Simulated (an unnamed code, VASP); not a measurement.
Si2TeO6: VASP beside the unnamed code

The input INCAR:

```
SYSTEM = Si2TeO6
ALGO     = Normal         ! electronic algorithm
EDIFF    = 1E-6           ! SCF threshold, eV
ENCUT    = 520            ! plane-wave cutoff, eV
GGA      = PE             ! functional
ISIF     = 2              ! what is computed and relaxed
ISMEAR   = 0              ! smearing method
LASPH    = .True.         ! aspherical terms in the spheres
LCHARG   = .False.        ! write CHGCAR
LREAL    = Auto         
LWAVE    = .False.        ! write WAVECAR
NBANDS   = 65             ! bands
NELM     = 80             ! most SCF steps
PREC     = Accurate       ! precision mode
SIGMA    = 0.02           ! smearing width, eV
```

KPOINTS

```
k-points
0
Gamma
  4 4 4
  0 0 0
```

File POSCAR:

```
Si2TeO6
1.0
    7.0423600000     -0.5144480000     -0.5610320000
   -0.4888440000      5.4962520000      0.1035160000
   -0.5153000000      0.1333860000      6.8534470000
Te O Si
2 12 4
Direct
    0.0035472362      0.6346770141      0.6351236061
    0.2947632562      0.1826346175      0.9189393890
    0.6124206702      0.5602830446      0.1548175569
    0.9283536507      0.4444051549      0.3948465078
    0.2840228920      0.9989706003      0.6269571837
    0.0219263868      0.0371591912      0.8868510853
    0.8266199988      0.4275321523      0.7899053768
    0.2150768187      0.4812747995      0.7263039296
    0.7603720885      0.1539544562      0.1027252547
    0.3320436731      0.8671804867      0.0706246125
    0.4462292339      0.7067329875      0.4315195765
    0.2436136955      0.3845548272      0.1427916113
    0.5753097402      0.1841742160      0.4076599162
    0.6565956813      0.9577218236      0.7447771785
    0.7184584257      0.3375162628      0.2664328495
    0.8182679455      0.1476639082      0.8827252135
    0.4844369586      0.9639759744      0.5514592989
    0.4026862337      0.6347380073      0.1972542500
```

Input for the unnamed code:

```yaml
crystal:
  lattice:
    - [7.04236, -0.514448, -0.561032]
    - [-0.488844, 5.496252, 0.103516]
    - [-0.5153, 0.133386, 6.853447]
  atoms:
    - { symbol: Te, position: [0.0035472362, 0.6346770141, 0.6351236061] }
    - { symbol: Te, position: [0.2947632562, 0.1826346175, 0.918939389] }
    - { symbol: O, position: [0.6124206702, 0.5602830446, 0.1548175569] }
    - { symbol: O, position: [0.9283536507, 0.4444051549, 0.3948465078] }
    - { symbol: O, position: [0.284022892, 0.9989706003, 0.6269571837] }
    - { symbol: O, position: [0.0219263868, 0.0371591912, 0.8868510853] }
    - { symbol: O, position: [0.8266199988, 0.4275321523, 0.7899053768] }
    - { symbol: O, position: [0.2150768187, 0.4812747995, 0.7263039296] }
    - { symbol: O, position: [0.7603720885, 0.1539544562, 0.1027252547] }
    - { symbol: O, position: [0.3320436731, 0.8671804867, 0.0706246125] }
    - { symbol: O, position: [0.4462292339, 0.7067329875, 0.4315195765] }
    - { symbol: O, position: [0.2436136955, 0.3845548272, 0.1427916113] }
    - { symbol: O, position: [0.5753097402, 0.184174216, 0.4076599162] }
    - { symbol: O, position: [0.6565956813, 0.9577218236, 0.7447771785] }
    - { symbol: Si, position: [0.7184584257, 0.3375162628, 0.2664328495] }
    - { symbol: Si, position: [0.8182679455, 0.1476639082, 0.8827252135] }
    - { symbol: Si, position: [0.4844369586, 0.9639759744, 0.5514592989] }
    - { symbol: Si, position: [0.4026862337, 0.6347380073, 0.19725425] }
basis:
  ecutwfc: 420
kpoints:
  mp_grid: { grid: [4, 4, 4] }
hamiltonian:
  xc: pbe
scf:
  occupations: { method: gaussian, width: 0.02 }
  n_extra_bands: 9
output:
  forces: true
  stress: true
  eigenvalues: true
  populations: true
  dos:
    method: { smearing: { sigma: 0.1, scheme: gaussian } }
    projected: true
    de: 0.02
  write_density: true
  write_potential: true
  elf: true
  volumetric_format: npy
```

Alike in both runs: task single point; functional PBE; k mesh 4 × 4 × 4; occupations gaussian, width 0.02 eV; no spin polarisation.

|  | VASP | unnamed code |
| --- | --- | --- |
| version | VASP 6.6.1 | unnamed code |
| potentials or method | VASP PAW PBE potentials, release 64 (Te, O, Si) | scalar-relativistic, plane waves, PAW |
| plane-wave cutoff (eV) | 520 | 420 |
| valence electrons in the cell | 100 | 120 |

|  | VASP | unnamed code | unnamed code less VASP |
| --- | --- | --- | --- |
| gap on the k mesh at the Fermi level (eV) | 3.50 | 3.53 | +0.030 |
| least direct gap on the mesh (eV) | 3.50 | 3.54 | +0.032 |
| rms of the force components (eV/Å) | 0.045 | 0.026 | -0.0195 |

Atom by atom the forces differ by 0.035 eV/Å (rms over components). VASP's potentials hold 100 valence electrons a cell and the unnamed code's 120, so a difference there can come from the potentials and not from the codes.

Neither program's run includes spin-orbit coupling.

Time and hardware:

|  | VASP | unnamed code |
| --- | --- | --- |
| wall time | not given | 59 s |
| run on | 1 core | 2 threads |
| processor | AMD EPYC (Zen 3) | Arm Neoverse V1 |
| launch command | `mpirun -np 1 vasp_std > vasp.out` | `dft run input.yaml --threads 2 --pin off --max-ram 5120MiB --backend cpu --events-out ev --progress --plain --runs-dir out` |

Each run was timed once on a shared host, so it is rough. A time includes anything else that the run computed. The unnamed code was a development build. These times show the scale of the cost.
